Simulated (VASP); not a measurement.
A run of VASP 6.6.1:

The input INCAR:

```
SYSTEM = InAs
PREC = Accurate ; ENCUT = 500
EDIFF = 1E-7 ; ISMEAR = 0
SIGMA = 0.1 ; LREAL = .False.
LASPH = .True. ; NELM = 120
ALGO = Normal ; ISIF = 3
LWAVE = .False. ; LCHARG = .False.
GGA = PS ; IVDW = 12
IBRION = 2 ; NSW = 70
EDIFFG = -0.004 ; PSTRESS = 9.999999999999999e-06
GGA_COMPAT = .False. ; NELMIN = 4
```

File KPOINTS:

```
Automatic mesh
0
Gamma
  10 10 10
  0 0 0
```

File POSCAR:

```
InAs
1.0
    0.0000000000      3.0123726352      3.0123726352
    3.0123726352      0.0000000000      3.0123726352
    3.0123726352      3.0123726352      0.0000000000
In As
1 1
Direct
    0.0000000000      0.0000000000      0.0000000000
    0.2500000000      0.2500000000      0.2500000000
```

Potentials or basis: VASP PAW PBE potentials, release 64 (In_d, As).

Command:

```console
$ cat potpaw_PBE.64/In_d/POTCAR potpaw_PBE.64/As/POTCAR > POTCAR
$ mpirun -np 1 vasp_std > vasp.out
```

Hardware: 1 thread of Intel Xeon 8481C, on a shared host.

Question: How long does it take, and how much memory?

Answer: Run time: 42 s on 1 thread of Intel Xeon 8481C, on a shared host, peak memory 0.21 GiB. Counts: scf iterations 29, k points 47, ion steps 3.
